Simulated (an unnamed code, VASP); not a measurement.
## One calculation of ZnBr3, two programs

```
Zn Br
1.0
    -2.00674    2.00674    7.64752
     2.00674   -2.00674    7.64752
     2.00674    2.00674   -7.64752
Zn Br
1 3
Direct
  0.00000 0.00000 0.00000
  0.50000 0.50000 0.00000
  0.25000 0.75000 0.50000
  0.75000 0.25000 0.50000
```

Alike in both runs: functional PBE; k mesh 14 × 14 × 14; occupations gaussian, width 0.1 eV; no spin polarisation.

The unnamed code relaxed the structure, and its values are those at the end. VASP's run is a single point on that final structure, the one shown.

```csv
,VASP,unnamed code
version,VASP 6.6.1,unnamed code
potentials or method,"VASP PAW PBE potentials, release 64 (Zn, Br)","scalar-relativistic, plane waves, PAW"
plane-wave cutoff (eV),520,420
valence electrons in the cell,33,33
```

```tsv
	VASP	unnamed code	unnamed code less VASP
gap on the k mesh at the Fermi level (eV)	none	none	-
pressure (GPa)	0.0	0.0	-0.01
```

A gap of «none» marks a metal or a gap that the smearing closes. With one functional, cell and mesh, what is left measures potentials, basis and numerics.

Run times:

- unnamed code: 5.7 min of wall time on 1 thread of an Intel Xeon 6975P-C (Granite Rapids), started by `dft run input.yaml --threads 1 --pin off --max-ram 2560MiB --backend cpu --events-out ev --progress --plain --runs-dir out`.

Each run was timed once on a shared host, so it is rough. The unnamed code's time covers its whole relaxation, of 19 steps. The unnamed code was a development build. These times show the scale of the cost.
